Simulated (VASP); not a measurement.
A run of VASP 6.6.1 is set up as follows.

The input INCAR:

```
SYSTEM = Cr
PREC = Accurate ; ENCUT = 520
EDIFF = 1E-7 ; ISMEAR = 1
SIGMA = 0.1 ; LREAL = .FALSE.
LASPH = .TRUE. ; NELM = 60
ALGO = Normal ; ISIF = 2
LWAVE = .FALSE. ; LCHARG = .FALSE.
GGA = PE ; NBANDS = 12
```

KPOINTS

```
Automatic mesh
0
G
  15 15 15
  0 0 0
```

The input POSCAR:

```
Cr
1.0
   -1.4243177237      1.4243177237      1.4243177237
    1.4243177237     -1.4243177237      1.4243177237
    1.4243177237      1.4243177237     -1.4243177237
Cr
1
Direct
    0.0000000000      0.0000000000      0.0000000000
```

Potentials or basis: VASP PAW PBE potentials, release 64 (Cr_pv).

Command:

```console
$ cat potpaw_PBE.64/Cr_pv/POTCAR > POTCAR
$ mpirun -np 1 vasp_std > vasp.out
```

**Question.** Estimate the band gap on the k mesh.

**Answer.** Zero (band 6 reaches 13.29 eV, above the bottom of band 7 at 10.07 eV).

**Question.** What does it give for the pressure?

**Answer.** -0.8 GPa.

Caveat: the run has no spin polarisation. Spin polarisation is off, so any magnetic state and its effect on volume and gap are missing.

The PBE single point behind this needed 10 s (wall time) on one MPI rank of Intel Xeon 6975P-C. The host was shared, so the time is rough.
